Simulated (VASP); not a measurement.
Sn3Te2: single point with PBE

The system is Sn3Te2.

```
CELL_PARAMETERS angstrom
-2.98898 2.98898 5.76381
2.98898 -2.98898 5.76381
2.98898 2.98898 -5.76381
ATOMIC_POSITIONS crystal
Sn 0.50000 0.00000 0.50000
Sn 0.00000 0.50000 0.50000
Sn 0.00000 0.00000 0.00000
Te 0.75000 0.25000 0.50000
Te 0.25000 0.75000 0.50000
```

The cell was generated, and may not be a known phase.

```yaml
Program: VASP 6.6.1
Task: single point
Functional: PBE
Potentials_or_basis: VASP PAW PBE potentials, release 64 (Sn_d, Te)
Cutoff: 500 eV
k_mesh: 4 × 4 × 4
Occupations: gaussian, width 0.2 eV
Spin: no spin polarisation
```

| Quantity | Value |
| --- | --- |
| Pressure | 0.0 GPa |
| Band gap on the k mesh | zero (bands 27 and 28 overlap by 0.71 eV) |

Stress tensor (GPa, compression positive):
```
-0.04  0.00  0.00
 0.00 -0.04  0.00
 0.00  0.00  0.04
```

Levels at points of the mesh, in eV from the Fermi level:
```csv
k point,band 24,band 25,band 26,band 27,band 28,band 29,band 30,band 31
"(0.00, 0.00, 0.00)",-1.79,-1.79,-0.52,-0.52,0.96,1.22,2.21,2.21
"(0.50, 0.00, 0.00)",-1.55,-1.44,-1.03,-0.52,0.20,0.86,1.88,2.30
"(0.50, 0.50, 0.00)",-0.35,-0.33,0.19,0.24,0.96,1.76,1.99,2.13
"(0.50, 0.50, 0.50)",-0.81,-0.81,-0.09,-0.09,-0.08,0.61,1.44,1.44
```

Wall time 3.1 min on 1 thread of Intel(R) Xeon(R) Processor (Emerald Rapids) (shared host), peak memory 0.41 GiB.

Caveat: semilocal functionals underestimate gaps, and a narrow one can read as zero; spin-orbit coupling is left out, which moves the levels of the heavy elements.
